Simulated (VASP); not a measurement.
RaTe: single point with PBE

Crystal: RaTe.

```
CELL_PARAMETERS angstrom
2.33076 -6.81203 0.00000
2.33076 6.81203 0.00000
0.00000 0.00000 5.59141
ATOMIC_POSITIONS crystal
Ra 0.88016 0.11984 0.25000
Ra 0.11984 0.88016 0.75000
Te 0.61844 0.38156 0.25000
Te 0.38156 0.61844 0.75000
```

```
Program                : VASP 6.6.1
Task                   : single point
Functional             : PBE
Potentials or basis    : VASP PAW PBE potentials, release 64 (Ra_sv, Te)
Cutoff                 : 520 eV
k mesh                 : 4 × 4 × 4
Occupations            : gaussian, width 0.05 eV
Spin                   : no spin polarisation
Dipole correction      : no
Further INCAR settings : ALGO = Normal; EDIFF = 1e-06; NBANDS = 24
```

| Quantity | Value |
| --- | --- |
| Pressure | 0.0 GPa |
| Band gap on the k mesh | 1.68 eV |

Levels at points of the mesh, in eV from the valence-band top:
```
           k point  band 14  band 15  band 16  band 17  band 18  band 19
(0.00, 0.00, 0.00)    -0.20    -0.13    -0.10     1.75     2.01     2.12
(0.50, 0.00, 0.00)    -1.60    -1.09    -0.20     3.32     3.34     3.79
(0.50, 0.50, 0.00)    -0.40    -0.22     0.00     1.68     2.45     3.22
(0.00, 0.00, 0.50)    -0.81    -0.73    -0.73     3.29     3.29     3.51
(0.50, 0.00, 0.50)    -1.06    -0.41    -0.41     2.45     2.45     3.45
(0.50, 0.50, 0.50)    -0.70    -0.63    -0.63     3.36     3.36     4.23
```

It took 62 s on 1 thread of Intel(R) Xeon(R) 6975P-C (Granite Rapids), on a shared host, peak memory 0.39 GiB.

Caveat: spin-orbit coupling is left out, which moves the levels of the heavy elements. A k mesh can miss the band edges.
